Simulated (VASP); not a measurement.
# Sn2TeSe (P4/mmm) in VASP: single point with r2SCAN

Aim: the single point of Sn2TeSe with r2SCAN.

All numbers are computed with VASP 6.6.1; they aren't measurements. Logs are shortened: lines on timing, memory, paths and dates and some standing lists are left out, and cuts for length are marked.

### 1 The cell of the first run

Symmetry: P4/mmm, No. 123, tetragonal system. The conventional cell has a = 4.382 Å, b = 4.382 Å, c = 6.209 Å, α = 90.00°, β = 90.00°, γ = 90.00°. Within 4.1 Å of Sn (site symmetry 4/mmm) lie 4 Te at 3.10 Å and 2 Se at 3.10 Å. Within 4.1 Å of Sn (site symmetry 4/mmm) lie 4 Se at 3.10 Å and 2 Te at 3.10 Å. Within 4.1 Å of Se (site symmetry 4/mmm) lie 6 Sn at 3.10 Å. Within 4.1 Å of Te (site symmetry 4/mmm) lie 6 Sn at 3.10 Å.

### 2 Single point, r2SCAN

Input file POSCAR:

```
Sn2TeSe
1.0
    6.1972727572      0.0000000000      0.0000000000
    0.0000000000      6.1972727572      0.0000000000
    0.0000000000      0.0000000000      6.2085272020
Sn Se Te
4 2 2
Direct
    0.0000000000      0.0000000000      0.0000000000
    0.0000000000      0.5000000000      0.5000000000
    0.5000000000      0.0000000000      0.5000000000
    0.5000000000      0.5000000000      0.0000000000
    0.5000000000      0.5000000000      0.5000000000
    0.0000000000      0.0000000000      0.5000000000
    0.0000000000      0.5000000000      0.0000000000
    0.5000000000      0.0000000000      0.0000000000
```

Input file INCAR.step1:

```
SYSTEM = Sn2TeSe
ALGO = Normal ; EDIFF = 1E-5
ENCUT = 550 ; GGA = PE
GGA_COMPAT = .FALSE. ; ISMEAR = 1
LASPH = .TRUE. ; LCHARG = .FALSE.
LREAL = .FALSE. ; LWAVE = .TRUE.
NBANDS = 50 ; NELM = 120
PREC = Accurate ; SIGMA = 0.01
```

Input file INCAR.step2:

```
SYSTEM = Sn2TeSe
ALGO = Normal ; EDIFF = 1E-6
ENCUT = 550 ; GGA_COMPAT = .FALSE.
ISIF = 2 ; ISMEAR = 1
ISTART = 1 ; LASPH = .TRUE.
LCHARG = .FALSE. ; LMIXTAU = .TRUE.
LREAL = .FALSE. ; LWAVE = .FALSE.
METAGGA = R2SCAN ; NBANDS = 50
NELM = 120 ; PREC = Accurate
SIGMA = 0.01
```

Input file KPOINTS:

```
k-points
0
G
  4 4 4
  0 0 0
```

Potentials or basis: VASP PAW PBE potentials, release 64 (Sn_d, Se, Te).

Started as:

```console
$ cat potpaw_PBE.64/Sn_d/POTCAR potpaw_PBE.64/Se/POTCAR potpaw_PBE.64/Te/POTCAR > POTCAR
$ cp INCAR.step1 INCAR
$ mpirun -np 1 vasp_std > vasp.out
$ cp INCAR.step2 INCAR
$ mpirun -np 1 vasp_std > vasp.out
```

OUTCAR:

```text
SYSTEM = Sn2TeSe
   EDIFF = 1E-6
   ENCUT = 550
   ISIF = 2
   ISMEAR = 1
   ISTART = 1
   LASPH = .TRUE.
   LREAL = .FALSE.
   METAGGA = R2SCAN
   NELM = 120
   PREC = Accurate

 ion  position               nearest neighbor table
   1  0.000  0.000  0.000-   7 3.10   8 3.10   7 3.10   8 3.10   6 3.10   6 3.10
   2  0.000  0.500  0.500-   5 3.10   6 3.10   6 3.10   5 3.10   7 3.10   7 3.10
   3  0.500  0.000  0.500-   5 3.10   6 3.10   5 3.10   6 3.10   8 3.10   8 3.10
   4  0.500  0.500  0.000-   7 3.10   8 3.10   8 3.10   7 3.10   5 3.10   5 3.10
   5  0.500  0.500  0.500-   2 3.10   3 3.10   3 3.10   2 3.10   4 3.10   4 3.10
   6  0.000  0.000  0.500-   2 3.10   3 3.10   2 3.10   3 3.10   1 3.10   1 3.10
   7  0.000  0.500  0.000-   1 3.10   4 3.10   1 3.10   4 3.10   2 3.10   2 3.10
   8  0.500  0.000  0.000-   1 3.10   4 3.10   4 3.10   1 3.10   3 3.10   3 3.10

  LATTYP: Found a simple tetragonal cell.
 ALAT       =     6.1972727572
 C/A-ratio  =     1.0018160319

  Lattice vectors:

 A1 = (   6.1972727572,   0.0000000000,   0.0000000000)
 A2 = (   0.0000000000,   6.1972727572,   0.0000000000)
 A3 = (   0.0000000000,   0.0000000000,   6.2085272020)

Analysis of symmetry for initial positions (statically):
=====================================================================
 Subroutine PRICEL returns following result:

  LATTYP: Found a simple tetragonal cell.
 ALAT       =     4.3821335915
 C/A-ratio  =     1.4167818193

  Lattice vectors:

 A1 = (   3.0986363786,  -3.0986363786,   0.0000000000)
 A2 = (   3.0986363786,   3.0986363786,   0.0000000000)
 A3 = (   0.0000000000,   0.0000000000,   6.2085272020)

   2 primitive cells build up your supercell.

 Routine SETGRP: Setting up the symmetry group for a
 simple tetragonal supercell.

 Subroutine GETGRP returns: Found 16 space group operations
 (whereof 16 operations were pure point group operations)
 out of a pool of 16 trial point group operations.

The static configuration has the point symmetry D_4h.

Analysis of symmetry for dynamics (positions and initial velocities):
=====================================================================
 Subroutine PRICEL returns following result:

  LATTYP: Found a simple tetragonal cell.
 ALAT       =     4.3821335915
 C/A-ratio  =     1.4167818193

  Lattice vectors:

 A1 = (   3.0986363786,  -3.0986363786,   0.0000000000)
 A2 = (   3.0986363786,   3.0986363786,   0.0000000000)
 A3 = (   0.0000000000,   0.0000000000,   6.2085272020)

   2 primitive cells build up your supercell.

 Routine SETGRP: Setting up the symmetry group for a
 simple tetragonal supercell.

 Subroutine GETGRP returns: Found 16 space group operations
 (whereof 16 operations were pure point group operations)
 out of a pool of 16 trial point group operations.

The dynamic configuration has the point symmetry D_4h.

 Subroutine INISYM returns: Found 16 space group operations
 (whereof 16 operations are pure point group operations),
 and found     2 'primitive' translations

----------------------------------------------------------------------------------------

                                     Primitive cell

  volume of cell :     119.2229

  direct lattice vectors                    reciprocal lattice vectors
     3.098636379 -3.098636379  0.000000000     0.161361302 -0.161361302  0.000000000
     3.098636379  3.098636379  0.000000000     0.161361302  0.161361302  0.000000000
     0.000000000  0.000000000  6.208527202     0.000000000  0.000000000  0.161068796

  length of vectors
     4.382133591  4.382133591  6.208527202     0.228199342  0.228199342  0.161068796

  position of ions in fractional coordinates (direct lattice)
     0.000000000  0.000000000  0.000000000
     0.500000000  0.500000000  0.500000000
     0.000000000  0.000000000  0.500000000
     0.500000000  0.500000000  0.000000000

  ion indices of the primitive-cell ions
   primitive index   ion index
                 1           1
                 2           2
                 3           6
                 4           7

----------------------------------------------------------------------------------------

 KPOINTS: k-points

Automatic generation of k-mesh.
 Grid dimensions read from file:
 generate k-points for:    4    4    4

 Generating k-lattice:

  Cartesian coordinates                     Fractional coordinates (reciprocal lattice)
     0.040340325  0.000000000  0.000000000     0.250000000  0.000000000  0.000000000
     0.000000000  0.040340325  0.000000000     0.000000000  0.250000000  0.000000000
     0.000000000  0.000000000  0.040267199     0.000000000  0.000000000  0.250000000

  Length of vectors
     0.040340325  0.040340325  0.040267199

  Shift w.r.t. Gamma in fractional coordinates (k-lattice)
     0.000000000  0.000000000  0.000000000

 Subroutine IBZKPT returns following result:
 ===========================================

 Found     18 irreducible k-points:

 Following reciprocal coordinates:
            Coordinates               Weight
  0.000000  0.000000  0.000000      1.000000
  0.250000  0.000000  0.000000      4.000000
  0.500000  0.000000  0.000000      2.000000
  0.250000  0.250000  0.000000      4.000000
  0.500000  0.250000  0.000000      4.000000
  0.500000  0.500000  0.000000      1.000000
[... 10 lines left out ...]
  0.500000  0.250000  0.500000      4.000000
  0.500000  0.500000  0.500000      1.000000
   k-points           NKPTS =     18   k-points in BZ     NKDIM =     18   number of bands    NBANDS=     50
   number of dos      NEDOS =    301   number of ions     NIONS =      8
   total plane-waves  NPLWV = 110592
   dimension x,y,z NGX =    48 NGY =   48 NGZ =   48
   dimension x,y,z NGXF=    96 NGYF=   96 NGZF=   96
   ions per type =               4   2   2
   NGX,Y,Z   is equivalent  to a cutoff of  12.88, 12.88, 12.85 a.u.
   NGXF,Y,Z  is equivalent  to a cutoff of  25.75, 25.75, 25.71 a.u.
 SYSTEM =  Sn2TeSe
   PREC   = accura    normal or accurate (medium, high low for compatibility)
   ISTART =      1    job   : 0-new  1-cont  2-samecut
   ICHARG =      0    charge: 1-file 2-atom 10-const
   ISPIN  =      1    spin polarized calculation?
   LNONCOLLINEAR =      F non collinear calculations
   LSORBIT =      F    spin-orbit coupling
   LASPH  =      T    aspherical Exc in radial PAW
   ENCUT  =  550.0 eV  40.42 Ry    6.36 a.u.  11.85 11.85 11.87*2*pi/ulx,y,z
   NELM   =    120;   NELMIN=  2; NELMDL=  0     # of ELM steps
   EDIFF  = 0.1E-05   stopping-criterion for ELM
   LREAL  =      F    real-space projection
   EDIFFG = 0.1E-04   stopping-criterion for IOM
   NSW    =      0    number of steps for IOM
   IBRION =     -1    ionic relax: 0-MD 1-quasi-New 2-CG
   NFREE  =      0    steps in history (QN), initial steepest desc. (CG)
   ISIF   =      2    stress and relaxation
   ISYM   =      2    0-nonsym 1-usesym 2-fastsym
   POTIM  = 0.5000    time-step for ionic-motion
   TEBEG  =    0.0;   TEEND  =   0.0 temperature during run
   PSTRESS=    0.0 pullay stress
   NELECT =      80.0000    total number of electrons
   NUPDOWN=      -1.0000    fix difference up-down
   EMIN   =  10.00;   EMAX   =-10.00  energy-range for DOS
   EFERMI =   0.00;   METHOD = LEGACY
   ISMEAR =     1;   SIGMA  =   0.01  broadening in eV -4-tet -1-fermi 0-gaus
   EFERMI_NEDOS =   21; number of points for ismear=-14 and -15
   IALGO  =     38    algorithm
   IMIX   =      4    mixing-type and parameters
     AMIX     =   0.40;   BMIX     =  1.00
     AMIX_MAG =   1.60;   BMIX_MAG =  1.00
  volume/ion in A,a.u.               =      29.81       201.14
  Fermi-wavevector in a.u.,A,eV,Ry     =   1.137562  2.149680 17.606567  1.294046
  Thomas-Fermi vector in A             =   2.274266
   LORBIT       =      0    0 simple, 1 ext, 2 COOP (PROOUT), +10 PAW based schemes
   METAGGA = R2SCAN    functional components
   LHFCALC =     F    Hartree Fock is set to
   AEXX    =    0.0000 exact exchange contribution
   IVDW    =     0    specifies the selected vdW correction
   LEPSILON=     F    determine dielectric tensor
   LRPA    =     F    only Hartree local field effects (RPA)
 non-spin polarized calculation
 Methfessel and Paxton  Order N= 1 SIGMA  =   0.01
  energy-cutoff  :      550.00
  volume of cell :      238.45
 maximum number of plane-waves:      7016
 NGX is ok and might be reduce to    48

 number of electron      79.9999953 magnetization

 Free energy of the ion-electron system (eV)
  ---------------------------------------------------
  ext. energy  EPLUGINS =         0.00000000
  ---------------------------------------------------
  free energy    TOTEN  =      -180.83002104 eV

  energy without entropy =     -180.83003916  energy(sigma->0) =     -180.83002708

 E-fermi :   6.3434     XC(G=0): -10.0357

 val. band max:        6.3350189549   @ k =   0.5000   0.5000   0.5000
 cond. band min:       6.5014059868   @ k =   0.5000   0.5000   0.5000
 fundamental gap:      0.1663870319
 Fermi energy:         6.3434377771

 k-point     1 :       0.0000    0.0000    0.0000
  band No.  band energies     occupation
      1     -16.5157      2.00000
      2     -16.5116      2.00000
      3     -16.5082      2.00000
      4     -16.4956      2.00000
      5     -16.4903      2.00000
      6     -16.4903      2.00000
[... 42 lines left out ...]
     49      11.0283      0.00000
     50      11.4060      0.00000

 k-point     2 :       0.2500    0.0000    0.0000
  band No.  band energies     occupation
      1     -16.5135      2.00000
      2     -16.5102      2.00000
      3     -16.5046      2.00000
      4     -16.4935      2.00000
      5     -16.4910      2.00000
      6     -16.4898      2.00000
[... 42 lines left out ...]
     49      10.7433      0.00000
     50      10.8141      0.00000

 k-point     3 :       0.5000    0.0000    0.0000
  band No.  band energies     occupation
      1     -16.5100      2.00000
      2     -16.5100      2.00000
      3     -16.4969      2.00000
      4     -16.4969      2.00000
      5     -16.4887      2.00000
      6     -16.4887      2.00000
[... 784 lines left out ...]
     49       8.8618      0.00000
     50       8.8618      0.00000

 k-point    18 :       0.5000    0.5000    0.5000
  band No.  band energies     occupation
      1     -16.5074      2.00000
      2     -16.5074      2.00000
      3     -16.4954      2.00000
      4     -16.4954      2.00000
      5     -16.4894      2.00000
      6     -16.4894      2.00000
[... 42 lines left out ...]
     49       7.0966      0.00000
     50       7.0968      0.00000

------------------------ aborting loop because EDIFF is reached ----------------------------------------

  FORCE on cell =-STRESS in cart. coord.  units (eV):
  Direction    XX          YY          ZZ          XY          YZ          ZX
  --------------------------------------------------------------------------------------
  -------------------------------------------------------------------------------------
  Total       -0.0329805     -0.0329805     -0.0408122      0.0000000      0.0000000      0.0000000
  in kB       -0.2216044     -0.2216044     -0.2742271      0.0000000      0.0000000      0.0000000
  external PRESSURE =      -0.2391453 kB  Pullay stress =       0.0000000 kB

 VOLUME and BASIS-vectors are now :
 -----------------------------------------------------------------------------
  energy-cutoff  :      550.00
  volume of cell :      238.45
      direct lattice vectors                 reciprocal lattice vectors
     6.197272757  0.000000000  0.000000000     0.161361302  0.000000000  0.000000000
     0.000000000  6.197272757  0.000000000     0.000000000  0.161361302  0.000000000
     0.000000000  0.000000000  6.208527202     0.000000000  0.000000000  0.161068796

 POSITION                                       TOTAL-FORCE (eV/Angst)
 -----------------------------------------------------------------------------------
      0.00000      0.00000      0.00000        -0.000000      0.000000      0.000000
      0.00000      3.09864      3.10426         0.000000      0.000000      0.000000
      3.09864      0.00000      3.10426         0.000000     -0.000000      0.000000
      3.09864      3.09864      0.00000        -0.000000      0.000000      0.000000
      3.09864      3.09864      3.10426        -0.000000     -0.000000     -0.000000
      0.00000      0.00000      3.10426        -0.000000      0.000000      0.000000
      0.00000      3.09864      0.00000        -0.000000      0.000000     -0.000000
      3.09864      0.00000      0.00000        -0.000000      0.000000      0.000000
 -----------------------------------------------------------------------------------
    total drift:                                0.000000      0.000000     -0.000000

  FREE ENERGIE OF THE ION-ELECTRON SYSTEM (eV)
  ---------------------------------------------------
  free  energy   TOTEN  =      -180.8300210423 eV

  energy  without entropy=     -180.8300391608  energy(sigma->0) =     -180.83002708
```

Wall time 15 min (1 thread of Oxide Virtual Turin-like, shared host); peak memory 0.46 GiB.

Results:

```yaml
Free_energy: -180.8300 eV
Pressure: 0.0 GPa
Band_gap_on_the_k_mesh: 0.17 eV
```

Levels at points of the mesh, in eV from the valence-band top:
```
           k point  band 38  band 39  band 40  band 41  band 42  band 43
(0.00, 0.00, 0.00)    -2.66    -2.66    -2.64     2.56     2.60     2.60
(0.50, 0.00, 0.00)    -2.24    -1.22    -1.22     0.98     0.98     1.92
(0.50, 0.50, 0.00)    -1.30    -0.94    -0.94     0.75     0.75     1.04
(0.00, 0.00, 0.50)    -2.11    -1.52    -0.91     0.88     1.02     1.77
(0.50, 0.00, 0.50)    -1.13    -1.10    -1.10     0.73     0.73     0.81
(0.50, 0.50, 0.50)    -0.51     0.00     0.00     0.17     0.17     0.25
```

Caveat: semilocal functionals underestimate gaps, and a narrow one can read as zero; the PAW data sets were made with another functional, which shifts forces and pressure a little; spin-orbit coupling is left out, which moves the levels of the heavy elements.
